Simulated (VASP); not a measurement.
Write the native input for VASP 6.6.1 that does the following.

```
Task                   : single point
Functional             : PBEsol
Potentials or basis    : VASP PAW PBE potentials, release 64 (C)
Cutoff                 : 520 eV
k mesh                 : 12 × 12 × 12
Occupations            : gaussian, width 0.05 eV
Spin                   : no spin polarisation
Dipole correction      : no
Further INCAR settings : ALGO = Normal; EDIFF = 1e-06; NBANDS = 31
```

The structure of C lies in POSCAR:

```
C
1.0
    1.3411347369      0.6729936320     10.3162177860
   -1.3411347369      0.6729936320     10.3162177860
    0.0000000000     -1.3459872640     10.3162177860
C
10
Direct
    0.0248220069      0.0248220069      0.0248220069
    0.9751779931      0.9751779931      0.9751779931
    0.1086877374      0.1086877374      0.1086877374
    0.8913122626      0.8913122626      0.8913122626
    0.1583652898      0.1583652898      0.1583652898
    0.8416347102      0.8416347102      0.8416347102
    0.3748635523      0.3748635523      0.3748635523
    0.6251364477      0.6251364477      0.6251364477
    0.4253181912      0.4253181912      0.4253181912
    0.5746818088      0.5746818088      0.5746818088
```

This cell differs from its parent crystal: normal strain along x +0.0700, normal strain along y -0.0700.

These files were run (other wordings do the same):

INCAR

```
PREC     = Accurate       # precision mode
ENCUT    = 520            # plane-wave cutoff, eV
EDIFF    = 1E-6           # SCF threshold, eV
ISMEAR   = 0              # smearing method
SIGMA    = 0.05           # smearing width, eV
LREAL    = False          # projectors in reciprocal space
LASPH    = True           # aspherical terms in the spheres
NELM     = 60             # most SCF steps
ALGO     = Normal         # electronic algorithm
ISIF     = 2              # what is computed and relaxed
LWAVE    = False          # write WAVECAR
LCHARG   = True           # write CHGCAR
GGA      = PS             # functional
LELF     = True           # ELF
LVHAR    = True         
NBANDS   = 31             # bands
```

KPOINTS

```
Automatic mesh
0
Gamma
  12 12 12
```

Potentials or basis: VASP PAW PBE potentials, release 64 (C).

Command:

```console
$ cat potpaw_PBE.64/C/POTCAR > POTCAR
$ mpirun -np 1 vasp_std > vasp.out
```

Results of the run:

```
Pressure               : 9.5 GPa
Largest force          : 1.176 eV/Å
Band gap on the k mesh : 1.62 eV (least direct gap 4.10 eV)
```

Caveat: the cell differs from its parent crystal (normal strain along x +0.0700, normal strain along y -0.0700); the stress differs along the axes, from -62 to 89 GPa; the PAW data sets were made with another functional, which shifts forces and pressure a little.

Wall time 2 h on 1 thread of Intel(R) Xeon(R) Platinum 8559C (Emerald Rapids) (shared host), peak memory 1.2 GiB.
